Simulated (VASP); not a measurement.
# HfO2 (Fm-3m) in VASP: vibrations by perturbation theory with PBE

Aim: the vibrations by perturbation theory of HfO2 with PBE.

All numbers are computed with VASP 6.6.1; they aren't measurements. Logs are shortened: lines on timing, memory, paths and dates and some standing lists are left out, and cuts for length are marked.

### 1 The cell of the first run

The structure is cubic, space group Fm-3m (No. 225). The conventional cell has a = 5.070 Å, b = 5.070 Å, c = 5.070 Å, α = 90.00°, β = 90.00°, γ = 90.00°. Hf (site symmetry m-3m) has 8 O at 2.20 Å within 2.9 Å. Within 2.9 Å of O (site symmetry -43m) lie 4 Hf at 2.20 Å and 6 O at 2.54 Å.

### 2 Vibrations by perturbation theory, PBE

Input file INCAR:

```
PREC = Accurate
ENCUT = 600
EDIFF = 1E-8
ISMEAR = 0
SIGMA = 0.01
LREAL = F
LASPH = T
NELM = 120
ALGO = Normal
ISIF = 2
LWAVE = F
LCHARG = F
GGA = PE
IBRION = 8
NSW = 1
GGA_COMPAT = F
```

Input file KPOINTS:

```
Automatic mesh
0
Gamma
  3 3 3
```

Input file POSCAR:

```
HfO2
1.0
    0.0000000000      2.5350000000      2.5350000000
    2.5350000000      0.0000000000      2.5350000000
    2.5350000000      2.5350000000      0.0000000000
Hf O
1 2
Direct
    0.0000000000      0.0000000000      0.0000000000
    0.2500000000      0.2500000000      0.2500000000
    0.7500000000      0.7500000000      0.7500000000
```

Potentials or basis: VASP PAW PBE potentials, release 64 (Hf_pv, O).

Started as:

```
> cat potpaw_PBE.64/Hf_pv/POTCAR potpaw_PBE.64/O/POTCAR > POTCAR
> mpirun -np 1 vasp_std > vasp.out
```

OUTCAR:

```text
PREC = Accurate
   ENCUT = 600
   EDIFF = 1E-8
   ISMEAR = 0
   LREAL = F
   LASPH = T
   NELM = 120
   ISIF = 2
   GGA = PE
   IBRION = 8
   NSW = 1

 ion  position               nearest neighbor table
   1  0.000  0.000  0.000-   3 2.20   3 2.20   3 2.20   2 2.20   3 2.20   2 2.20   2 2.20   2 2.20

   2  0.250  0.250  0.250-   1 2.20   1 2.20   1 2.20   1 2.20
   3  0.750  0.750  0.750-   1 2.20   1 2.20   1 2.20   1 2.20

  LATTYP: Found a face centered cubic cell.
 ALAT       =     5.0700000000

  Lattice vectors:

 A1 = (   0.0000000000,   2.5350000000,   2.5350000000)
 A2 = (   2.5350000000,   0.0000000000,   2.5350000000)
 A3 = (   2.5350000000,   2.5350000000,   0.0000000000)

Analysis of symmetry for initial positions (statically):
=====================================================================
 Subroutine PRICEL returns:
 Original cell was already a primitive cell.

 Routine SETGRP: Setting up the symmetry group for a
 face centered cubic supercell.

 Subroutine GETGRP returns: Found 48 space group operations
 (whereof 48 operations were pure point group operations)
 out of a pool of 48 trial point group operations.

The static configuration has the point symmetry O_h .

Analysis of symmetry for dynamics (positions and initial velocities):
=====================================================================
 Subroutine PRICEL returns:
 Original cell was already a primitive cell.

 Routine SETGRP: Setting up the symmetry group for a
 face centered cubic supercell.

 Subroutine GETGRP returns: Found 48 space group operations
 (whereof 48 operations were pure point group operations)
 out of a pool of 48 trial point group operations.

The dynamic configuration has the point symmetry O_h .

 Subroutine INISYM returns: Found 48 space group operations
 (whereof 48 operations are pure point group operations),
 and found     1 'primitive' translations

----------------------------------------------------------------------------------------

                                     Primitive cell

  volume of cell :      32.5810

  direct lattice vectors                    reciprocal lattice vectors
     0.000000000  2.535000000  2.535000000    -0.197238659  0.197238659  0.197238659
     2.535000000  0.000000000  2.535000000     0.197238659 -0.197238659  0.197238659
     2.535000000  2.535000000  0.000000000     0.197238659  0.197238659 -0.197238659

  length of vectors
     3.585031381  3.585031381  3.585031381     0.341627378  0.341627378  0.341627378

  position of ions in fractional coordinates (direct lattice)
     0.000000000  0.000000000  0.000000000
     0.250000000  0.250000000  0.250000000
     0.750000000  0.750000000  0.750000000

  ion indices of the primitive-cell ions
   primitive index   ion index
                 1           1
                 2           2
                 3           3

----------------------------------------------------------------------------------------

 KPOINTS: Automatic mesh

Automatic generation of k-mesh.
 Grid dimensions read from file:
 generate k-points for:    3    3    3

 Generating k-lattice:

  Cartesian coordinates                     Fractional coordinates (reciprocal lattice)
    -0.065746220  0.065746220  0.065746220     0.333333333  0.000000000  0.000000000
     0.065746220 -0.065746220  0.065746220     0.000000000  0.333333333  0.000000000
[... 84 lines left out ...]
  free energy    TOTEN  =       -30.24402880 eV

  energy without entropy =      -30.24402880  energy(sigma->0) =      -30.24402880

 E-fermi :   3.7442     XC(G=0): -11.8350

 val. band max:        3.6756476833   @ k =   0.0000   0.0000   0.0000
 cond. band min:       8.1603857963   @ k =   0.0000   0.0000   0.0000
 fundamental gap:      4.4847381130
 Fermi energy:         3.7441898499

 k-point     1 :       0.0000    0.0000    0.0000
  band No.  band energies     occupation
      1     -25.4076      2.00000
      2     -25.4076      2.00000
      3     -25.4076      2.00000
      4     -14.4495      2.00000
      5     -11.4167      2.00000
      6      -1.0614      2.00000
      7      -1.0614      2.00000
      8      -1.0614      2.00000
      9       3.6756      2.00000
     10       3.6756      2.00000
     11       3.6756      2.00000
     12       8.1604      0.00000
     13       8.1604      0.00000
     14      10.1228      0.00000
[... 43 lines left out ...]
      4     -12.6793      2.00000
      5     -12.3955      2.00000
      6      -1.1251      2.00000
      7       0.1210      2.00000
      8       1.0541      2.00000
      9       1.5844      2.00000
     10       3.0516      2.00000
     11       3.6387      2.00000
     12       8.6644      0.00000
     13       9.6699      0.00000
     14      11.4390      0.00000
     15      11.7571      0.00000

------------------------ aborting loop because EDIFF is reached ----------------------------------------

  FORCE on cell =-STRESS in cart. coord.  units (eV):
  Direction    XX          YY          ZZ          XY          YZ          ZX
  --------------------------------------------------------------------------------------
  -------------------------------------------------------------------------------------
  Total        0.0203431      0.0203431      0.0203431      0.0000000      0.0000000     -0.0000000
  in kB        1.0003774      1.0003774      1.0003774      0.0000000      0.0000000     -0.0000000
  external PRESSURE =       1.0003774 kB  Pullay stress =       0.0000000 kB

 VOLUME and BASIS-vectors are now :
 -----------------------------------------------------------------------------
  energy-cutoff  :      600.00
  volume of cell :       32.58
      direct lattice vectors                 reciprocal lattice vectors
     0.000000000  2.535000000  2.535000000    -0.197238659  0.197238659  0.197238659
     2.535000000  0.000000000  2.535000000     0.197238659 -0.197238659  0.197238659
     2.535000000  2.535000000  0.000000000     0.197238659  0.197238659 -0.197238659

 POSITION                                       TOTAL-FORCE (eV/Angst)
 -----------------------------------------------------------------------------------
      0.00000      0.00000      0.00000        -0.000000      0.000000     -0.000000
      1.26750      1.26750      1.26750         0.000000      0.000000      0.000000
      3.80250      3.80250      3.80250        -0.000000     -0.000000      0.000000
 -----------------------------------------------------------------------------------
    total drift:                                0.000000     -0.000000      0.000000

  FREE ENERGIE OF THE ION-ELECTRON SYSTEM (eV)
  ---------------------------------------------------
  free  energy   TOTEN  =       -30.2440287986 eV

  energy  without entropy=      -30.2440287986  energy(sigma->0) =      -30.24402880

[... ionic steps 2 to 3 ...]

--------------------------------------- Ionic step        4  -------------------------------------------

------------------------ aborting loop because EDIFF is reached ----------------------------------------

[... ionic steps 5 to 6 ...]

--------------------------------------- Ionic step        7  -------------------------------------------

 Free energy of the ion-electron system (eV)
  ---------------------------------------------------
  ---------------------------------------------------
  free energy    TOTEN  =        -0.36894328 eV

  energy without entropy =       -0.36894328

------------------------ aborting loop because EDIFF is reached ----------------------------------------

 INTERNAL STRAIN TENSOR  FOR ION    2  DIRECTION 1   (eV/Angst):
 -----------------------------------------------------------------------------
    -0.00384  0.00000  0.00000
    -0.00000  0.00112 -6.97401
     0.00000 -6.97401  0.00112

 INTERNAL STRAIN TENSOR FOR ION    3 for displacements in x,y,z  (eV/Angst):
          X           Y           Z          XY          YZ          ZX
  --------------------------------------------------------------------------------
  x     0.00000     0.00000     0.00000     0.00000     6.97401     0.00000
  y     0.00000     0.00000     0.00000     0.00000     0.00000     6.97401
  z     0.00000     0.00000     0.00000     6.97401     0.00000     0.00000

 SECOND DERIVATIVES (NOT SYMMETRIZED)
 ------------------------------------
               1X          1Y          1Z          2X          2Y          2Z          3X          3Y          3Z
  1X    -4.634925    0.000000    0.000000    2.317462    0.000000    0.000000    2.317462    0.000000    0.000000
  1Y     0.000000   -4.634925    0.000000    0.000000    2.317462    0.000000    0.000000    2.317462    0.000000
  1Z     0.000000    0.000000   -4.634925    0.000000    0.000000    2.317462    0.000000    0.000000    2.317462
  2X     2.314826    0.000000    0.000000  -10.643306    0.000000    0.000000    8.328479    0.000000    0.000000
  2Y     0.000000    2.314826    0.000000    0.000000  -10.643306    0.000000    0.000000    8.328479    0.000000
  2Z     0.000000    0.000000    2.314826    0.000000    0.000000  -10.643306    0.000000    0.000000    8.328479
  3X     2.314826    0.000000    0.000000    8.328479    0.000000    0.000000  -10.643306    0.000000    0.000000
  3Y     0.000000    2.314826    0.000000    0.000000    8.328479    0.000000    0.000000  -10.643306    0.000000
  3Z     0.000000    0.000000    2.314826    0.000000    0.000000    8.328479    0.000000    0.000000  -10.643306

 Eigenvectors and eigenvalues of the dynamical matrix
 ----------------------------------------------------

   1 f  =   17.023342 THz   106.960814 2PiTHz  567.837578 cm-1    70.402855 meV
             X         Y         Z           dx          dy          dz
      0.000000  0.000000  0.000000     0.000000    0.000000    0.000000
      1.267500  1.267500  1.267500    -0.707103   -0.002342   -0.000000
      3.802500  3.802500  3.802500     0.707103    0.002342   -0.000000
[... 43 lines left out ...]
   9 f/i=    0.001320 THz     0.008293 2PiTHz    0.044027 cm-1     0.005459 meV
             X         Y         Z           dx          dy          dz
      0.000000  0.000000  0.000000     0.060014    0.889022   -0.232088
      1.267500  1.267500  1.267500     0.017978    0.266326   -0.069527
      3.802500  3.802500  3.802500     0.017978    0.266326   -0.069527

--------------------------------------------------------------------------------------------------------

 ELASTIC MODULI CONTR FROM IONIC RELAXATION (kBar)
 Direction    XX          YY          ZZ          XY          YZ          ZX
 --------------------------------------------------------------------------------
 XX           0.0000      0.0000      0.0000      0.0000      0.0000      0.0000
 YY           0.0000      0.0000      0.0000      0.0000      0.0000      0.0000
 ZZ           0.0000      0.0000      0.0000      0.0000      0.0000      0.0000
 XY           0.0000      0.0000      0.0000   -252.1351      0.0000     -0.0000
 YZ           0.0000      0.0000      0.0000      0.0000   -252.1351      0.0000
 ZX           0.0000      0.0000      0.0000     -0.0000      0.0000   -252.1351
 --------------------------------------------------------------------------------
```

Run time: 67 s. Hardware: 1 thread of Intel Xeon 8481C, shared host; peak memory 0.19 GiB.

What came out:

```
Highest phonon frequency at Γ, LO-TO splitting left out : 568 cm⁻¹
```

Phonon frequencies in cm⁻¹ (negative: imaginary):
```
              q point                    frequencies
(0.000, 0.000, 0.000)  0 0 0 215 215 215 568 568 568
```

Caveat: the k points lie up to 0.72 Å⁻¹ apart; spin-orbit coupling is left out, which moves the levels of the heavy elements.
